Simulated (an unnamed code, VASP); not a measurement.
Two plane-wave programs on YZr2

```xyz
6
Lattice="3.7997 0.0000 0.0000 0.0000 3.7997 0.0000 0.0000 0.0000 11.9680" Properties=species:S:1:pos:R:3 pbc="T T T"
Y     0.0000    0.0000    0.0000
Y     1.8999    1.8999    5.9840
Zr    0.0000    1.8999    2.5533
Zr    0.0000    1.8999    8.5372
Zr    1.8999    0.0000    3.4307
Zr    1.8999    0.0000    9.4147
```

Alike in both runs: functional PBE; k mesh 6 × 6 × 2; occupations gaussian, width 0.1 eV; no spin polarisation.

The unnamed code relaxed the structure, and its values are those at the end. VASP's run is a single point on that final structure, the one shown.

|  | VASP | unnamed code |
| --- | --- | --- |
| version | VASP 6.6.1 | unnamed code |
| potentials or method | VASP PAW PBE potentials, release 64 (Y_sv, Zr_sv) | scalar-relativistic, plane waves, PAW |
| plane-wave cutoff (eV) | 520 | 420 |
| valence electrons in the cell | 70 | 70 |

```csv
,VASP,unnamed code,unnamed code less VASP
gap on the k mesh at the Fermi level (eV),none,none,-
pressure (GPa),0.0,0.0,0.00
rms of the force components (eV/Å),0.004,0.000,-0.0040
```

A gap of «none» marks a metal or a gap that the smearing closes.

Cost of the runs:

- unnamed code: 86 s of wall time on 1 thread of an Arm Neoverse V1, started by `dft run input.yaml --threads 1 --pin off --max-ram 2560MiB --backend cpu --events-out ev --progress --plain --runs-dir out`.

Each run was timed once on a shared host, so it is rough. The unnamed code's time covers its whole relaxation, of 11 steps. The unnamed code was a development build. These times show the scale of the cost.
